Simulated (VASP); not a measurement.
B2N:

```
CELL_PARAMETERS angstrom
4.16551 0.00000 0.00000
-2.08275 3.60743 0.00000
0.00000 0.00000 2.05393
ATOMIC_POSITIONS crystal
B 0.33333 0.66667 0.00000
B 0.66667 0.33333 0.00000
N 0.00000 0.00000 0.00000
```

The cell was generated, and may not be a known phase.

```yaml
Program: VASP 6.6.1
Task: relaxation of cell and atoms
Functional: PBE
Potentials_or_basis: VASP PAW PBE potentials, release 64 (B, N)
Cutoff: 600 eV
k_mesh: 5 × 5 × 9
Occupations: gaussian, width 0.2 eV
Spin: no spin polarisation
```

At the start: pressure -42.8 GPa; volume 10.29 Å³/atom.

Problem. Where does the relaxation end?

Solution. Over 9 steps the energy falls by 737.6 meV/atom and the volume is 6.53 Å³/atom (-36.6 %); space group P6/mmm (No. 191, to 0.1 Å) before and after.

The path:
| step | energy change (eV) | largest force (eV/Å) | pressure (GPa) | volume (Å³) |
| --- | --- | --- | --- | --- |
| 1 | 0.0000 | 0.0000 | -42.79 | 30.86 |
| 2 | -1.5939 | 0.0000 | 23.32 | 20.02 |
| 3 | -1.9001 | 0.0000 | -8.59 | 22.22 |
| 4 | -2.2102 | 0.0000 | -0.17 | 19.74 |
| 5 | -2.2119 | 0.0000 | 0.62 | 19.59 |
| 6 | -2.2112 | 0.0000 | 2.23 | 19.31 |
| 7 | -2.2123 | 0.0000 | 1.22 | 19.49 |
| 8 | -2.2123 | 0.0000 | -1.29 | 19.67 |
| 9 | -2.2128 | 0.0000 | -0.07 | 19.58 |

Final structure:
```cif
data_structure
_symmetry_space_group_name_H-M 'P 1'
_symmetry_Int_Tables_number 1
_cell_length_a 3.5847
_cell_length_b 3.5847
_cell_length_c 1.7594
_cell_angle_alpha 90.000
_cell_angle_beta 90.000
_cell_angle_gamma 120.000
_cell_volume 19.58
loop_
_atom_site_label
_atom_site_type_symbol
_atom_site_fract_x
_atom_site_fract_y
_atom_site_fract_z
_atom_site_occupancy
B1 B 0.33333 0.66667 0.00000 1
B2 B 0.66667 0.33333 0.00000 1
N1 N 0.00000 0.00000 0.00000 1
```

Caveat: the volume moved by over 15 % at a fixed basis, so the end points are rough; an odd number of electrons without spin polarisation forces a metal; a magnetic or distorted state may lie lower.

Run time: the PBE cell relaxation behind this (3 atoms in its input) took 44 s of wall time on one MPI rank of Intel Xeon 8481C. Launch command: `mpirun -np 1 vasp_std > vasp.out`. The host was shared with other jobs, which can slow a run.
